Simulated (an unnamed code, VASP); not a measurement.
# TiPt8: VASP beside the unnamed code

```
Ti Pt
1.0
    -4.12219    4.12219    1.92749
     4.12219   -4.12219    1.92749
     4.12219    4.12219   -1.92749
Ti Pt
1 8
Direct
  0.00000 0.00000 0.00000
  0.33790 0.33790 0.67581
  0.33790 0.66210 0.00000
  0.66210 0.66210 0.32419
  0.66210 0.33790 0.00000
  0.00000 0.32929 0.32929
  0.32929 0.00000 0.32929
  0.00000 0.67071 0.67071
  0.67071 0.00000 0.67071
```

Alike in both runs: functional r2SCAN; k mesh 9 × 9 × 9; occupations fermi-dirac, width 0.1 eV; no spin polarisation.

The unnamed code relaxed the structure, and its values are those at the end. VASP's run is a single point on that final structure, the one shown.

```csv
,VASP,unnamed code
version,VASP 6.6.1,unnamed code
potentials or method,"VASP PAW PBE potentials, release 64 (Ti_sv, Pt)",PAW plane waves
plane-wave cutoff (eV),520,500
valence electrons in the cell,92,156
```

```tsv
	VASP	unnamed code	unnamed code less VASP
pressure (GPa)	12.9	11.9	-1.04
rms of the force components (eV/Å)	0.007	0.000	-0.0068
```

VASP's potentials were made for PBE, not for r2SCAN. VASP's potentials hold 92 valence electrons a cell and the unnamed code's 156, so a difference there can come from the potentials and not from the codes. The unnamed code's warnings: stress scf threshold loose.

Spin-orbit coupling is off throughout.

How long it took:

- unnamed code: 125 s of wall time on 4 threads of an Intel Xeon Platinum 8259CL (Skylake/Cascade Lake), started by `dft run input.yaml --threads 4 --pin off --max-ram 10240MiB --backend cpu --events-out ev --progress --plain --runs-dir out`.

Each time is that of a single run on a host shared with other jobs, which can slow it. The unnamed code's time covers its whole relaxation, of 3 steps. The unnamed code was a development build.
